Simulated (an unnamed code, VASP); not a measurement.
**BeS2 in VASP and in the unnamed code**

```
CELL_PARAMETERS angstrom
-2.60497 2.60497 4.19006
2.60497 -2.60497 4.19006
2.60497 2.60497 -4.19006
ATOMIC_POSITIONS crystal
Be 0.00000 0.00000 0.00000
Be 0.75000 0.25000 0.50000
S 0.37500 0.35220 0.47720
S 0.64780 0.12500 0.02280
S 0.87500 0.89780 0.52280
S 0.10220 0.62500 0.97720
```

Alike in both runs: task relaxation of cell and atoms; functional PBE; k mesh 6 × 6 × 6; occupations gaussian, width 0.1 eV; no spin polarisation.

|  | VASP | unnamed code |
| --- | --- | --- |
| version | VASP 6.6.1 | unnamed code |
| potentials or method | VASP PAW PBE potentials, release 64 (Be, S), cutoff 600 eV | scalar-relativistic, plane waves, PAW |
| valence electrons in the cell | 28 | 28 |

VASP gave:

| Item | Value |
| --- | --- |
| gap on the k mesh at the Fermi level, each at its own relaxed structure (eV) | none |
| relaxed volume (Å³/atom) | 15.75 |
| relaxed cell length with the largest relative difference (Å) | 5.348 |

What did the unnamed code give for the same quantities?

gap on the k mesh at the Fermi level, each at its own relaxed structure (eV): none; relaxed volume (Å³/atom): 15.72; relaxed cell length with the largest relative difference (Å): 5.346.

A gap of «none» marks a metal or a gap that the smearing closes.

Noted on VASP's run: the volume moved by over 15 %.

Cost of the runs:

- unnamed code: 28 s of wall time on 1 thread of an Intel Xeon Platinum 8375C (Ice Lake), started by `dft run input.yaml --threads 1 --pin off --max-ram 2560MiB --backend cpu --events-out ev --progress --plain --runs-dir out`.

Each time is that of a single run on a host shared with other jobs, which can slow it. The unnamed code's time covers its whole relaxation, of 6 steps. The unnamed code was a development build. These times show the scale of the cost.
